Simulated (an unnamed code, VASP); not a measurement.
## One calculation of B, two programs

```
B
1.0
     2.04443    0.00000    0.00000
     0.00000    2.04443    0.00000
     0.00000    0.00000    2.37655
B
2
Direct
  0.50000 0.50000 0.74632
  0.50000 0.50000 0.25368
```

Alike in both runs: task relaxation of cell and atoms; functional PBE; k mesh 8 × 8 × 8; occupations gaussian, width 0.1 eV; no spin polarisation.

|  | VASP | unnamed code |
| --- | --- | --- |
| version | VASP 6.6.1 | unnamed code |
| potentials or method | VASP PAW PBE potentials, release 64 (B), cutoff 600 eV | scalar-relativistic, plane waves, PAW |
| valence electrons in the cell | 6 | 6 |

|  | VASP | unnamed code | unnamed code less VASP |
| --- | --- | --- | --- |
| gap on the k mesh at the Fermi level, each at its own relaxed structure (eV) | none | none | - |
| relaxed volume (Å³/atom) | 7.20 | 8.88 | +1.684 |
| relaxed cell length with the largest relative difference (Å) | 1.842 | 2.370 | +0.5273 |

A gap of «none» marks a metal or a gap that the smearing closes. One of these differences is far larger than is usual between the two programs; its cause wasn't traced.

The k mesh is coarse, so the values compare programs but aren't converged. Noted on VASP's run: the volume moved by over 15 %.

How long it took:

|  | VASP | unnamed code |
| --- | --- | --- |
| wall time | not given | 6.8 s |
| run on | 1 core | 1 thread |
| processor | AMD EPYC 9R45 (Zen 5) | Arm Neoverse V2 |
| launch command | `mpirun -np 1 vasp_std > vasp.out` | `dft run input.yaml --threads 1 --pin off --max-ram 2560MiB --backend cpu --events-out ev --progress --plain --runs-dir out` |

Each time is that of a single run on a host shared with other jobs, which can slow it. The unnamed code's time covers its whole relaxation, of 12 steps. The unnamed code was a development build. These times show the scale of the cost.
